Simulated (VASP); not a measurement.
# WS2 in VASP: settings compared, part 2 of 2

VASP 6.6.1.

### 3 Single point, r2SCAN (uniaxial x strain +3.0%)

POSCAR

```
WS2
1.0
    3.2757203611      0.0000000000      0.0000000000
   -1.6378601806      2.7542301441      0.0000000000
    0.0000000000      0.0000000000     30.8325707176
W S
1 2
Direct
    0.3322971431      0.6645942861      0.2918991116
    0.6671847618      0.3343695236      0.3419593137
    0.6671847618      0.3343695236      0.2418389095
```

INCAR.step1

```
SYSTEM = WS2
  PREC = Accurate
  ENCUT = 520
  ISMEAR = 0
  SIGMA = 0.01
  LREAL = .FALSE.
  LASPH = .TRUE.
  NELM = 80
  LDIPOL = .TRUE.
  IDIPOL = 3
  DIPOL = 0.5 0.5 0.292
  NBANDS = 20
  GGA = PE
  ALGO = Normal
  EDIFF = 1E-4
  LWAVE = .TRUE.
  LCHARG = .FALSE.
```

INCAR.step2

```
SYSTEM = WS2
  PREC = Accurate
  ENCUT = 520
  EDIFF = 1E-7
  ISMEAR = 0
  SIGMA = 0.01
  LREAL = .FALSE.
  LASPH = .TRUE.
  NELM = 80
  ALGO = Normal
  ISIF = 2
  LWAVE = .FALSE.
  LCHARG = .FALSE.
  LDIPOL = .TRUE.
  IDIPOL = 3
  DIPOL = 0.5 0.5 0.292
  METAGGA = R2SCAN
  LMIXTAU = .TRUE.
  NBANDS = 20
  ISTART = 1
```

KPOINTS

```
regular mesh
0
G
  12 12 1
  0 0 0
```

Potentials or basis: VASP PAW PBE potentials, release 64 (W_sv, S).

Started as:

```sh
$ cat potpaw_PBE.64/W_sv/POTCAR potpaw_PBE.64/S/POTCAR > POTCAR
$ cp INCAR.step1 INCAR
$ mpirun -np 1 vasp_std > vasp.out
$ cp INCAR.step2 INCAR
$ mpirun -np 1 vasp_std > vasp.out
```

Run time: 51 min. Hardware: 1 thread of Oxide Virtual Turin-like, shared host; peak memory 0.51 GiB.

It converged, with:

| Item | Value |
| --- | --- |
| Free energy | -70.0071 eV |
| Largest force | 0.020 eV/Å |
| Band gap on the k mesh | 1.53 eV (least direct gap 1.73 eV) |

Forces in eV/Å, atoms in the order of the input:
```
W    0.000 -0.004  0.000
S    0.000  0.002  0.020
S    0.000  0.002 -0.020
```

Levels at points of the mesh, in eV from the valence-band top:
```csv
k point,band 11,band 12,band 13,band 14,band 15,band 16
"(0.00, 0.00, 0.00)",-2.16,-1.95,0.00,2.71,2.86,2.89
"(0.50, 0.00, 0.00)",-2.32,-1.64,-1.14,2.56,3.14,4.24
"(0.00, 0.50, 0.00)",-2.22,-1.92,-1.00,2.67,3.15,4.14
```

Caveat: the cell differs from its parent crystal (uniaxial x strain +3.0%); the PAW data sets were made with another functional, which shifts forces and pressure a little; spin-orbit coupling is left out, which moves the levels of the heavy elements.

### 4 Single point, r2SCAN (uniaxial x strain +4.0%)

POSCAR

```
WS2
1.0
    3.3075234714      0.0000000000      0.0000000000
   -1.6537617357      2.7542301441      0.0000000000
    0.0000000000      0.0000000000     30.8325707176
W S
1 2
Direct
    0.3319541934      0.6639083868      0.2918991116
    0.6673562366      0.3347124732      0.3417908065
    0.6673562366      0.3347124732      0.2420074167
```

INCAR.step1

```
ALGO = Normal ; DIPOL = 0.5 0.5 0.292
EDIFF = 1E-4 ; ENCUT = 520
GGA = PE ; IDIPOL = 3
ISMEAR = 0 ; LASPH = True
LCHARG = False ; LDIPOL = True
LREAL = False ; LWAVE = True
NBANDS = 20 ; NELM = 100
PREC = Accurate ; SIGMA = 0.01
```

INCAR.step2

```
ALGO = Normal ; DIPOL = 0.5 0.5 0.292
EDIFF = 1E-6 ; ENCUT = 520
IDIPOL = 3 ; ISIF = 2
ISMEAR = 0 ; ISTART = 1
LASPH = True ; LCHARG = False
LDIPOL = True ; LMIXTAU = True
LREAL = False ; LWAVE = False
METAGGA = R2SCAN ; NBANDS = 20
NELM = 100 ; PREC = Accurate
SIGMA = 0.01
```

KPOINTS

```
k-points
0
Gamma
  12 12 1
```

Potentials or basis: VASP PAW PBE potentials, release 64 (W_sv, S).

Started as:

```sh
$ cat potpaw_PBE.64/W_sv/POTCAR potpaw_PBE.64/S/POTCAR > POTCAR
$ cp INCAR.step1 INCAR
$ mpirun -np 1 vasp_std > vasp.out
$ cp INCAR.step2 INCAR
$ mpirun -np 1 vasp_std > vasp.out
```

OUTCAR:

```text
EDIFF = 1E-6
   ENCUT = 520
   ISIF = 2
   ISMEAR = 0
   ISTART = 1
   LASPH = True
   LREAL = False
   METAGGA = R2SCAN
   NELM = 100
   PREC = Accurate

 ion  position               nearest neighbor table
   1  0.332  0.664  0.292-   2 2.40   3 2.40   2 2.43   2 2.43   3 2.43   3 2.43
   2  0.667  0.335  0.342-   1 2.40   1 2.43   1 2.43
   3  0.667  0.335  0.242-   1 2.40   1 2.43   1 2.43

  Warning from LATTYP: Monoclinic adjustment (A1->A3, A2->A1, A3->A2)!
  LATTYP: Found a base centered orthorhombic cell.
 ALAT       =     3.3075234714
 B/A-ratio  =     1.6654334688
[... 758 lines left out ...]
  --------------------------------------------------------------------------------------
  -------------------------------------------------------------------------------------
  Total       -2.9775534     -0.7190662      0.0342412      0.0000000      0.0000000      0.0000000
  in kB      -16.9846749     -4.1017252      0.1953202      0.0000000      0.0000000      0.0000000
  external PRESSURE =      -6.9636933 kB  Pullay stress =       0.0000000 kB

 VOLUME and BASIS-vectors are now :
 -----------------------------------------------------------------------------
  energy-cutoff  :      520.00
  volume of cell :      280.87
      direct lattice vectors                 reciprocal lattice vectors
     3.307523471  0.000000000  0.000000000     0.302341014  0.181538932  0.000000000
    -1.653761736  2.754230144  0.000000000     0.000000000  0.363077865  0.000000000
     0.000000000  0.000000000 30.832570718     0.000000000  0.000000000  0.032433235

 POSITION                                       TOTAL-FORCE (eV/Angst)
 -----------------------------------------------------------------------------------
      0.00000      1.82856      9.00000         0.000000     -0.005740      0.000000
      1.65376      0.92188     10.53829         0.000000      0.002870      0.019777
      1.65376      0.92188      7.46171         0.000000      0.002870     -0.019777
 -----------------------------------------------------------------------------------
    total drift:                                0.000005      0.000005     -0.000103

  FREE ENERGIE OF THE ION-ELECTRON SYSTEM (eV)
  ---------------------------------------------------
  free  energy   TOTEN  =       -69.9817732623 eV

  energy  without entropy=      -69.9817732623  energy(sigma->0) =      -69.98177326

 vacuum level on the upper side and lower side of the slab         2.402         2.402
```

OSZICAR.step1:

```text
N       E                     dE             d eps       ncg     rms          rms(c)
DAV:   1     0.184823898584E+03    0.18482E+03   -0.12729E+04  2072   0.979E+02
DAV:   2    -0.581876477722E+01   -0.19064E+03   -0.18479E+03  2368   0.216E+02
DAV:   3    -0.247905302925E+02   -0.18972E+02   -0.18900E+02  2428   0.689E+01
DAV:   4    -0.250879409424E+02   -0.29741E+00   -0.29670E+00  2344   0.102E+01
DAV:   5    -0.250947133273E+02   -0.67724E-02   -0.67708E-02  2348   0.155E+00    0.252E+01
DAV:   6    -0.238026782435E+02    0.12920E+01   -0.76101E+00  1996   0.177E+01    0.103E+01
DAV:   7    -0.236925623276E+02    0.11012E+00   -0.17894E+00  1992   0.735E+00    0.482E+00
DAV:   8    -0.236226419552E+02    0.69920E-01   -0.37491E-01  2080   0.394E+00    0.957E-01
DAV:   9    -0.236219643892E+02    0.67757E-03   -0.17052E-02  2292   0.838E-01    0.591E-01
DAV:  10    -0.236205553668E+02    0.14090E-02   -0.67520E-03  2092   0.543E-01    0.633E-02
DAV:  11    -0.236204190295E+02    0.13634E-03   -0.64249E-04  2156   0.160E-01    0.676E-02
DAV:  12    -0.236203863574E+02    0.32672E-04   -0.43329E-05  1328   0.414E-02
   1 F= -.23620386E+02 E0= -.23620386E+02  d E =0.000000E+00
```

Wall time 51 min (1 thread of Oxide Virtual Turin-like, shared host); peak memory 0.54 GiB.

Results:

```
Free energy            : -69.9818 eV
Largest force          : 0.020 eV/Å
Band gap on the k mesh : 1.41 eV (least direct gap 1.67 eV)
```

Forces in eV/Å, atoms in the order of the input:
```
W    0.000 -0.006  0.000
S    0.000  0.003  0.020
S    0.000  0.003 -0.020
```

Caveat: the cell differs from its parent crystal (uniaxial x strain +4.0%); the PAW data sets were made with another functional, which shifts forces and pressure a little; spin-orbit coupling is left out, which moves the levels of the heavy elements.

### 5 Overview

| level | cell | k mesh | grid for exact exchange (PRECFOCK) | share of exact exchange | screening parameter | gap on the mesh (eV) | largest force (eV/Å) |
| --- | --- | --- | --- | --- | --- | --- | --- |
| HSE06 | a = 3.276, b = 3.204, c = 30.833 Å, angles 90.0, 90.0, 120.7°, 3 atoms, uniaxial x strain +3.0% | 6 × 6 × 1 | Normal | 0.25 | 0.2079 1/Å | 1.92 | 0.25 |
| r2SCAN | a = 3.276, b = 3.204, c = 30.833 Å, angles 90.0, 90.0, 120.7°, 3 atoms, uniaxial x strain +3.0% | 12 × 12 × 1 | - | - | - | 1.53 | 0.02 |
| r2SCAN | a = 3.308, b = 3.213, c = 30.833 Å, angles 90.0, 90.0, 121.0°, 3 atoms, uniaxial x strain +4.0% | 12 × 12 × 1 | - | - | - | 1.41 | 0.02 |

Alike in all rows: task single point; potentials or basis VASP PAW PBE potentials, release 64 (W_sv, S); no spin polarisation; cutoff (eV) 520; smearing gaussian 0.01 eV.

Caveats: the PAW data sets were made with another functional, which shifts forces and pressure a little; spin-orbit coupling is left out, which moves the levels of the heavy elements.

Absolute energies hang on the potentials; compare differences alone.
